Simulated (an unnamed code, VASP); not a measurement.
# Two plane-wave programs on NaI

```
Na I
1.0
     5.41644    0.00000    0.00000
    -2.70822    4.69078    0.00000
     0.00000    0.00000    6.46221
Na I
2 2
Cartesian
  0.0000 3.1272 1.6156
  2.7082 1.5636 4.8467
  2.7082 1.5636 1.6156
  0.0000 3.1272 4.8467
```

Alike in both runs: task single point; functional LDA; k mesh 6 × 6 × 4; no spin polarisation.

```csv
,VASP,unnamed code
version,VASP 6.6.1,unnamed code
potentials or method,"VASP PAW LDA potentials, release 64 (Na_pv, I)","plane waves, PAW"
plane-wave cutoff (eV),520,420
occupations,"gaussian, width 0.01 eV",fixed
valence electrons in the cell,28,52
```

VASP gave:

* gap on the k mesh at the Fermi level (eV): 3.25
* pressure (GPa): -1.1
* traceless stress, the component that is largest in VASP (GPa): -0.17

**Question.** What did the unnamed code give for the same quantities?

**Answer.** gap on the k mesh at the Fermi level (eV): 3.24; pressure (GPa): -1.1; traceless stress, the component that is largest in VASP (GPa): -0.17.

LDA's correlation is that of Perdew and Zunger in VASP and of Perdew and Wang (1992) in the unnamed code. VASP's potentials hold 28 valence electrons a cell and the unnamed code's 52, so a difference there can come from the potentials and not from the codes.

Neither program's run includes spin-orbit coupling.
